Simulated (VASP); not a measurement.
Here is a VASP 6.6.1 calculation.

The input INCAR:

```
SYSTEM = HgTe
PREC = Accurate
ENCUT = 500
EDIFF = 1E-6
ISMEAR = 0
SIGMA = 0.05
LREAL = .FALSE.
LASPH = .TRUE.
NELM = 120
ALGO = Normal
ISIF = 2
LWAVE = .FALSE.
LCHARG = .FALSE.
GGA = PE
IVDW = 12
NBANDS = 16
GGA_COMPAT = .FALSE.
```

Contents of KPOINTS:

```
regular mesh
0
G
  6 6 6
  0 0 0
```

The input POSCAR:

```
HgTe
1.0
    0.0000000000      3.2145000000      3.2145000000
    3.2145000000      0.0000000000      3.2145000000
    3.2145000000      3.2145000000      0.0000000000
Hg Te
1 1
Direct
    0.0000000000      0.0000000000      0.0000000000
    0.2500000000      0.2500000000      0.2500000000
```

Potentials or basis: VASP PAW PBE potentials, release 64 (Hg, Te).

The run is started by

```sh
$ cat potpaw_PBE.64/Hg/POTCAR potpaw_PBE.64/Te/POTCAR > POTCAR
$ mpirun -np 1 vasp_std > vasp.out
```

(1) What does it give for the band gap on the k mesh?

(2) What does it give for the dispersion energy per atom?

(3) What does it give for the pressure?

Answers

(1) zero (filled and empty bands touch).

(2) -0.367 eV.

(3) 2.6 GPa.

Caveat: semilocal functionals underestimate gaps, and a narrow one can read as zero; spin-orbit coupling is left out, which moves the levels of the heavy elements.

Run time: the PBE+D3(BJ) single point behind this (2 atoms in its input) took 15 s of wall time on one MPI rank of Intel Xeon 8481C. The host was shared with other jobs.
